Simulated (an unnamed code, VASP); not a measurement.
## Two plane-wave programs on Rb

```
Rb
1.0
     2.56036   -8.78472    0.00000
     2.56036    8.78472    0.00000
     0.00000    0.00000    8.31126
Rb
4
Cartesian
  2.5604 6.4749 0.0008
  2.5604 -2.3098 4.1548
  2.5604 -6.4749 8.3105
  2.5604 2.3098 4.1564
```

Alike in both runs: functional PBE; k mesh 10 × 10 × 6; occupations gaussian, width 0.1 eV; no spin polarisation.

The unnamed code relaxed the structure, and its values are those at the end. VASP's run is a single point on that final structure, the one shown.

```csv
,VASP,unnamed code
version,VASP 6.6.1,unnamed code
potentials or method,"VASP PAW PBE potentials, release 64 (Rb_sv)","scalar-relativistic, plane waves, PAW"
plane-wave cutoff (eV),500,420
valence electrons in the cell,36,36
```

|  | VASP | unnamed code | unnamed code less VASP |
| --- | --- | --- | --- |
| gap on the k mesh at the Fermi level (eV) | none | none | - |
| pressure (GPa) | 0.0 | 0.0 | 0.00 |

A gap of «none» marks a metal or a gap that the smearing closes.
